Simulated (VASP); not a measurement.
A run of VASP 6.6.1 is set up as follows.

File POSCAR:

```
PtS2
1.0
    3.5526240946      0.0000000000      0.0000000000
   -1.7763120473      3.0766627160      0.0000000000
    0.0000000000      0.0000000000      5.1228306135
Pt S
1 2
Direct
    0.0000000000      0.0000000000      0.0000000000
    0.3333333333      0.6666666667      0.2392542175
    0.6666666667      0.3333333333      0.7607457825
```

File INCAR.step1:

```
SYSTEM = PtS2
PREC = Accurate
ENCUT = 520
EDIFF = 1E-5
ISMEAR = 0
SIGMA = 0.01
LREAL = .FALSE.
LASPH = .TRUE.
NELM = 100
ALGO = Normal
ISIF = 2
LWAVE = .TRUE.
LCHARG = .FALSE.
NBANDS = 18
GGA = PE
```

Contents of INCAR.step2:

```
SYSTEM = PtS2
PREC = Accurate
ENCUT = 520
EDIFF = 1E-7
ISMEAR = 0
SIGMA = 0.01
LREAL = .FALSE.
LASPH = .TRUE.
NELM = 100
ALGO = Normal
ISIF = 2
LWAVE = .FALSE.
LCHARG = .FALSE.
GGA = PE
LHFCALC = .TRUE.
AEXX = 0.05
HFSCREEN = 0.3
PRECFOCK = Normal
NBANDS = 18
ISTART = 1
```

Contents of KPOINTS:

```
Automatic mesh
0
G
  6 6 2
  0 0 0
```

Potentials or basis: VASP PAW PBE potentials, release 64 (Pt, S).

The run is started by

```bash
$ cat potpaw_PBE.64/Pt/POTCAR potpaw_PBE.64/S/POTCAR > POTCAR
$ cp INCAR.step1 INCAR
$ mpirun -np 1 vasp_std > vasp.out
$ cp INCAR.step2 INCAR
$ mpirun -np 1 vasp_std > vasp.out
```

(1) What does it give for the largest force?

(2) Predict the pressure.

## Answers

(1) 0.042 eV/Å.

(2) 2.4 GPa.

Caveat: the k points lie up to 0.61 Å⁻¹ apart; the PAW data sets were made with another functional, which shifts forces and pressure a little.

The VASP run behind this (3 atoms in its input) took 15 min of wall time on one MPI rank of Intel Xeon 8481C. The host was shared, so the time is rough.
